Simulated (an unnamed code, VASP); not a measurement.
# HfO2 in VASP and in the unnamed code

INCAR

```
  PREC = Accurate
  ENCUT = 520
  EDIFF = 1E-6
  ISMEAR = -1
  SIGMA = 0.05
  LREAL = False
  LASPH = True
  NELM = 150
  ALGO = Normal
  ISIF = 2
  LWAVE = False
  LCHARG = False
  LNONCOLLINEAR = True
  MAGMOM = 0 0 0 0 0 0 0 0 0 0 0 0 0 0 0 0 0 0
  LORBIT = 11
  LSORBIT = True
  GGA_COMPAT = False
  LORBMOM = True
  LMAXMIX = 4
  GGA = PS
  NBANDS = 60
```

The input KPOINTS:

```
Automatic mesh
0
Gamma
  8 8 5
```

Contents of POSCAR:

```
HfO2
1.0
    3.5580193300      0.0000000000      0.0000000000
    0.0000000000      3.5580193300      0.0000000000
    0.0000000000      0.0000000000      5.1718612100
Hf O
2 4
Direct
    0.0000000000      0.0000000000      0.0000000000
    0.5000000000      0.5000000000      0.5000000000
    0.0000000000      0.5000000000      0.1972078800
    0.5000000000      0.0000000000      0.3027921200
    0.5000000000      0.0000000000      0.8027921200
    0.0000000000      0.5000000000      0.6972078800
```

The input input.yaml:

```yaml
crystal:
  lattice:
    - [3.55801933, 0.0, 0.0]
    - [0.0, 3.55801933, 0.0]
    - [0.0, 0.0, 5.17186121]
  atoms:
    - { symbol: Hf, position: [0.0, 0.0, 0.0] }
    - { symbol: Hf, position: [0.5, 0.5, 0.5] }
    - { symbol: O, position: [0.0, 0.5, 0.19720788] }
    - { symbol: O, position: [0.5, 0.0, 0.30279212] }
    - { symbol: O, position: [0.5, 0.0, 0.80279212] }
    - { symbol: O, position: [0.0, 0.5, 0.69720788] }
hamiltonian:
  xc: pbesol
  pseudopotentials: { kind: paw_fr }
magnetization:
  noncollinear: true
  spin_orbit: true
kpoints:
  mp_grid: { grid: [8, 8, 5] }
  band_path:
    path:
      - [[0.0, 0.0, 0.0], [0.0, 0.5, 0.0], [0.5, 0.5, 0.0], [0.0, 0.0, 0.0], [0.0, 0.0, 0.5], [0.0, 0.5, 0.5], [0.5, 0.5, 0.5], [0.0, 0.0, 0.5]]
      - [[0.0, 0.5, 0.0], [0.0, 0.5, 0.5]]
      - [[0.5, 0.5, 0.0], [0.5, 0.5, 0.5]]
    npoints: 14
scf:
  occupations: { method: fermi_dirac, width: 0.05 }
  n_extra_bands: 15
output:
  forces: true
  stress: true
  eigenvalues: true
  fatbands: false
  write_density: true
  write_potential: true
  elf: true
  volumetric_format: npy
```

Alike in both runs: functional PBEsol; k mesh 8 × 8 × 5; occupations fermi-dirac, width 0.05 eV; non-collinear spin, spin-orbit coupling.

|  | VASP | unnamed code |
| --- | --- | --- |
| version | VASP 6.6.1 | unnamed code |
| potentials or method | VASP PAW PBE potentials, release 64 (Hf_pv, O) | unnamed-code PAW |
| plane-wave cutoff (eV) | 520 | 420 |
| valence electrons in the cell | 44 | 76 |
| task | single point | band structure |

|  | VASP | unnamed code | unnamed code less VASP |
| --- | --- | --- | --- |
| pressure (GPa) | -1.3 | 1.6 | +2.89 |
| traceless stress, the component that is largest in VASP (GPa) | -0.36 | -0.42 | -0.057 |
| rms of the force components (eV/Å) | 0.024 | 0.036 | +0.0125 |

VASP's potentials were made for PBE, not for PBEsol. Atom by atom the forces differ by 0.013 eV/Å (rms over components). VASP's potentials hold 44 valence electrons a cell and the unnamed code's 76, so a difference there can come from the potentials and not from the codes.

How long it took:

|  | VASP | unnamed code |
| --- | --- | --- |
| wall time | not given | 208 s |
| run on | 1 core | 1 thread |
| processor | AMD EPYC 9R45 (Zen 5) | Intel Xeon at 2.3 GHz |
| launch command | `mpirun -np 1 vasp_ncl > vasp.out` | `dft run input.yaml --threads 1 --pin off --max-ram 3584MiB --backend cpu --events-out ev --progress --plain --runs-dir out` |

Each run was timed once on a host shared with other jobs, which can slow it. A run may also have computed things that aren't shown. The unnamed code was a development build.
